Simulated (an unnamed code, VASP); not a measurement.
**V3F in VASP and in the unnamed code**

```
V F
1.0
     3.71708    0.00000    0.00000
     0.00000    3.71708    0.00000
     0.00000    0.00000    3.71708
V F
3 1
Direct
  0.00000 0.50000 0.50000
  0.50000 0.00000 0.50000
  0.50000 0.50000 0.00000
  0.00000 0.00000 0.00000
```

Alike in both runs: functional PBE; k mesh 12 × 12 × 12; occupations gaussian, width 0.1 eV; no spin polarisation.

The unnamed code relaxed the structure, and its values are those at the end. VASP's run is a single point on that final structure, the one shown.

|  | VASP | unnamed code |
| --- | --- | --- |
| version | VASP 6.6.1 | unnamed code |
| potentials or method | VASP PAW PBE potentials, release 64 (V_sv, F) | scalar-relativistic, plane waves, PAW |
| plane-wave cutoff (eV) | 520 | 420 |
| valence electrons in the cell | 46 | 46 |

|  | VASP | unnamed code | unnamed code less VASP |
| --- | --- | --- | --- |
| gap on the k mesh at the Fermi level (eV) | none | none | - |
| pressure (GPa) | 0.0 | 0.0 | -0.04 |

A gap of «none» marks a metal or a gap that the smearing closes.

Cost of the runs:

- unnamed code: 27 s of wall time on 1 thread of an AMD EPYC 7R43 (Zen 3), started by `dft run input.yaml --threads 1 --pin off --max-ram 2560MiB --backend cpu --events-out ev --progress --plain --runs-dir out`.

Each time is that of a single run on a shared host, so it is rough. The unnamed code's time covers its whole relaxation, of 3 steps. The unnamed code was a development build. These times show the scale of the cost.
